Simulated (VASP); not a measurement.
# Zr3N (Pm-3m) in VASP: a series of runs

Runs on Zr3N. Level: PBE. Tasks: single point.

Program: VASP 6.6.1. These are calculated values, not measurements. Logs are shortened: lines on timing, memory, paths and dates and some standing lists are left out, and cuts for length are marked.

### Step 1. The cell of the first run

The structure is cubic, space group Pm-3m (No. 221). Conventional cell: a = 4.104 Å, b = 4.104 Å, c = 4.104 Å, α = 90.00°, β = 90.00°, γ = 90.00°. Zr (site symmetry 4/mmm) has 8 Zr at 2.90 Å and 4 N at 2.90 Å within 3.8 Å. Within 3.8 Å of N (site symmetry m-3m) lie 12 Zr at 2.90 Å.

### Step 2. Single point, PBE

File INCAR:

```
PREC = Accurate
ENCUT = 520
EDIFF = 1E-6
ISMEAR = 0
SIGMA = 0.1
LREAL = False
LASPH = True
NELM = 60
ALGO = Normal
ISIF = 2
LWAVE = False
LCHARG = False
GGA = PE
NBANDS = 28
```

File KPOINTS:

```
regular mesh
0
Gamma
  4 4 4
```

File POSCAR:

```
Zr3N
1.0
    4.1040084064      0.0000000000      0.0000000000
    0.0000000000      4.1040084064      0.0000000000
    0.0000000000      0.0000000000      4.1040084064
Zr N
3 1
Direct
    0.0000000000      0.5000000000      0.5000000000
    0.5000000000      0.0000000000      0.5000000000
    0.5000000000      0.5000000000      0.0000000000
    0.0000000000      0.0000000000      0.0000000000
```

Potentials or basis: VASP PAW PBE potentials, release 64 (Zr_sv, N).

Launch:

```console
$ cat potpaw_PBE.64/Zr_sv/POTCAR potpaw_PBE.64/N/POTCAR > POTCAR
$ mpirun -np 1 vasp_std > vasp.out
```

OUTCAR:

```text
PREC = Accurate
   ENCUT = 520
   EDIFF = 1E-6
   ISMEAR = 0
   LREAL = False
   LASPH = True
   NELM = 60
   ISIF = 2
   GGA = PE

 ion  position               nearest neighbor table
   1  0.000  0.500  0.500-   2 2.90   3 2.90   3 2.90   2 2.90   2 2.90   3 2.90   3 2.90   2 2.90

   2  0.500  0.000  0.500-   1 2.90   3 2.90   3 2.90   1 2.90   3 2.90   3 2.90   1 2.90   1 2.90

   3  0.500  0.500  0.000-   1 2.90   2 2.90   1 2.90   2 2.90   2 2.90   2 2.90   1 2.90   1 2.90

   4  0.000  0.000  0.000-

  LATTYP: Found a simple cubic cell.
 ALAT       =     4.1040084064

  Lattice vectors:

 A1 = (   4.1040084064,   0.0000000000,   0.0000000000)
 A2 = (   0.0000000000,   4.1040084064,   0.0000000000)
 A3 = (   0.0000000000,   0.0000000000,   4.1040084064)

Analysis of symmetry for initial positions (statically):
=====================================================================
 Subroutine PRICEL returns:
 Original cell was already a primitive cell.

 Routine SETGRP: Setting up the symmetry group for a
 simple cubic supercell.

 Subroutine GETGRP returns: Found 48 space group operations
 (whereof 48 operations were pure point group operations)
 out of a pool of 48 trial point group operations.

The static configuration has the point symmetry O_h .

Analysis of symmetry for dynamics (positions and initial velocities):
=====================================================================
 Subroutine PRICEL returns:
 Original cell was already a primitive cell.

 Routine SETGRP: Setting up the symmetry group for a
 simple cubic supercell.

 Subroutine GETGRP returns: Found 48 space group operations
 (whereof 48 operations were pure point group operations)
 out of a pool of 48 trial point group operations.

The dynamic configuration has the point symmetry O_h .

 Subroutine INISYM returns: Found 48 space group operations
 (whereof 48 operations are pure point group operations),
 and found     1 'primitive' translations

----------------------------------------------------------------------------------------

                                     Primitive cell

  volume of cell :      69.1233

  direct lattice vectors                    reciprocal lattice vectors
[... 73 lines left out ...]
   LASPH  =      T    aspherical Exc in radial PAW
   ENCUT  =  520.0 eV  38.22 Ry    6.18 a.u.   7.63  7.63  7.63*2*pi/ulx,y,z
   NELM   =     60;   NELMIN=  2; NELMDL= -5     # of ELM steps
   EDIFF  = 0.1E-05   stopping-criterion for ELM
   LREAL  =      F    real-space projection
   EDIFFG = 0.1E-04   stopping-criterion for IOM
   NSW    =      0    number of steps for IOM
   IBRION =     -1    ionic relax: 0-MD 1-quasi-New 2-CG
   NFREE  =      0    steps in history (QN), initial steepest desc. (CG)
   ISIF   =      2    stress and relaxation
   ISYM   =      2    0-nonsym 1-usesym 2-fastsym
   POTIM  = 0.5000    time-step for ionic-motion
   TEBEG  =    0.0;   TEEND  =   0.0 temperature during run
   PSTRESS=    0.0 pullay stress
   NELECT =      41.0000    total number of electrons
   NUPDOWN=      -1.0000    fix difference up-down
   EMIN   =  10.00;   EMAX   =-10.00  energy-range for DOS
   EFERMI =   0.00;   METHOD = LEGACY
   ISMEAR =     0;   SIGMA  =   0.10  broadening in eV -4-tet -1-fermi 0-gaus
   EFERMI_NEDOS =   21; number of points for ismear=-14 and -15
   IALGO  =     38    algorithm
   IMIX   =      4    mixing-type and parameters
     AMIX     =   0.40;   BMIX     =  1.00
     AMIX_MAG =   1.60;   BMIX_MAG =  1.00
  volume/ion in A,a.u.               =      17.28       116.62
  Fermi-wavevector in a.u.,A,eV,Ry     =   1.375502  2.599322 25.742299  1.892006
  Thomas-Fermi vector in A             =   2.500832
   LORBIT       =      0    0 simple, 1 ext, 2 COOP (PROOUT), +10 PAW based schemes
   GGA     = PE    functional components
   LHFCALC =     F    Hartree Fock is set to
   AEXX    =    0.0000 exact exchange contribution
   IVDW    =     0    specifies the selected vdW correction
   LEPSILON=     F    determine dielectric tensor
   LRPA    =     F    only Hartree local field effects (RPA)
 non-spin polarized calculation
 Gauss-broadening in eV      SIGMA  =   0.10
  energy-cutoff  :      520.00
  volume of cell :       69.12
 maximum number of plane-waves:      1877
 NGX is ok and might be reduce to    32

 number of electron      41.0000000 magnetization

 Free energy of the ion-electron system (eV)
  ---------------------------------------------------
  ext. energy  EPLUGINS =         0.00000000
  ---------------------------------------------------
  free energy    TOTEN  =       -31.47123478 eV

  energy without entropy =      -31.45333742  energy(sigma->0) =      -31.46228610

 E-fermi :  10.0043     XC(G=0): -11.6613

 val. band max:        9.9403704469   @ k =   0.2500   0.2500   0.0000
 cond. band min:      10.0354895266   @ k =   0.5000   0.2500   0.2500
 fundamental gap:      0.0951190797
 Fermi energy:        10.0043432699

 k-point     1 :       0.0000    0.0000    0.0000
  band No.  band energies     occupation
      1     -38.7733      2.00000
      2     -38.3346      2.00000
      3     -38.3346      2.00000
      4     -17.4126      2.00000
      5     -17.4126      2.00000
      6     -17.4126      2.00000
[... 299 lines left out ...]
     27      12.8330      0.00000
     28      13.9671      0.00000

------------------------ aborting loop because EDIFF is reached ----------------------------------------

  FORCE on cell =-STRESS in cart. coord.  units (eV):
  Direction    XX          YY          ZZ          XY          YZ          ZX
  --------------------------------------------------------------------------------------
  -------------------------------------------------------------------------------------
  Total        0.0697615      0.0697615      0.0697615     -0.0000000     -0.0000000      0.0000000
  in kB        1.6169690      1.6169690      1.6169690     -0.0000000     -0.0000000      0.0000000
  external PRESSURE =       1.6169690 kB  Pullay stress =       0.0000000 kB

 VOLUME and BASIS-vectors are now :
 -----------------------------------------------------------------------------
  energy-cutoff  :      520.00
  volume of cell :       69.12
      direct lattice vectors                 reciprocal lattice vectors
     4.104008406  0.000000000  0.000000000     0.243664218  0.000000000  0.000000000
     0.000000000  4.104008406  0.000000000     0.000000000  0.243664218  0.000000000
     0.000000000  0.000000000  4.104008406     0.000000000  0.000000000  0.243664218

 POSITION                                       TOTAL-FORCE (eV/Angst)
 -----------------------------------------------------------------------------------
      0.00000      2.05200      2.05200         0.000000      0.000000      0.000000
      2.05200      0.00000      2.05200         0.000000      0.000000      0.000000
      2.05200      2.05200      0.00000         0.000000      0.000000      0.000000
      0.00000      0.00000      0.00000         0.000000      0.000000      0.000000
 -----------------------------------------------------------------------------------
    total drift:                                0.000000     -0.000000     -0.000000

  FREE ENERGIE OF THE ION-ELECTRON SYSTEM (eV)
  ---------------------------------------------------
  free  energy   TOTEN  =       -31.4712347775 eV

  energy  without entropy=      -31.4533374243  energy(sigma->0) =      -31.46228610
```

Wall time 8.6 s (1 thread of Intel Xeon 6975P-C (Granite Rapids), shared host); peak memory 0.17 GiB.

What came out:

- Free energy: -31.4712 eV
- Pressure: 0.2 GPa
- Band gap on the k mesh: zero (an odd number of electrons rules out a gap without spin polarisation)

Levels at points of the mesh, in eV from the Fermi level:
| k point | band 18 | band 19 | band 20 | band 21 | band 22 | band 23 |
| --- | --- | --- | --- | --- | --- | --- |
| (0.00, 0.00, 0.00) | -2.39 | -2.39 | -2.26 | -2.26 | -2.26 | -1.44 |
| (0.50, 0.00, 0.00) | -1.71 | -0.30 | 0.28 | 0.54 | 0.89 | 0.89 |
| (0.50, 0.50, 0.00) | -1.00 | -0.75 | -0.43 | 0.96 | 0.96 | 1.63 |
| (0.50, 0.50, 0.50) | -2.63 | -2.63 | -0.48 | 0.54 | 0.54 | 0.54 |

Caveat: the k points lie up to 0.38 Å⁻¹ apart, too coarse for converged energies and pressures of a metal.

[end of part 1 of 2]

The gap in the log of VASP goes by the Fermi energy; the results here count the filled bands.